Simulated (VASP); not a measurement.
A run of VASP 6.6.1 is set up as follows.

Contents of INCAR:

```
PREC     = Accurate       # precision mode
ENCUT    = 500            # plane-wave cutoff, eV
EDIFF    = 1E-6           # SCF threshold, eV
ISMEAR   = 0              # smearing method
SIGMA    = 0.1            # smearing width, eV
LREAL    = False          # projectors in reciprocal space
LASPH    = True           # aspherical terms in the spheres
NELM     = 200            # most SCF steps
ALGO     = Normal         # electronic algorithm
ISIF     = 2              # what is computed and relaxed
LWAVE    = False          # write WAVECAR
LCHARG   = False          # write CHGCAR
ISPIN    = 2              # spin polarisation
MAGMOM   = 1              # initial moments
LORBIT   = 11             # projections on sites
GGA      = PE             # functional
NBANDS   = 14             # bands
GGA_COMPAT= False
```

File KPOINTS:

```
regular mesh
0
Gamma
  8 8 8
```

The input POSCAR:

```
Na
1.0
   -2.1040267987      2.1040267987      2.1040267987
    2.1040267987     -2.1040267987      2.1040267987
    2.1040267987      2.1040267987     -2.1040267987
Na
1
Direct
    0.0000000000      0.0000000000      0.0000000000
```

Potentials or basis: VASP PAW PBE potentials, release 64 (Na_pv).

The run is started by

```console
$ cat potpaw_PBE.64/Na_pv/POTCAR > POTCAR
$ mpirun -np 1 vasp_std > vasp.out
```

Question: Predict the net moment.

Answer: 0.00 μB per cell.

Question: What does it give for the pressure?

Answer: -0.1 GPa.

The PBE single point behind this needed 19 s of wall time on one MPI rank of Intel Xeon 8481C. The host was shared with other jobs.
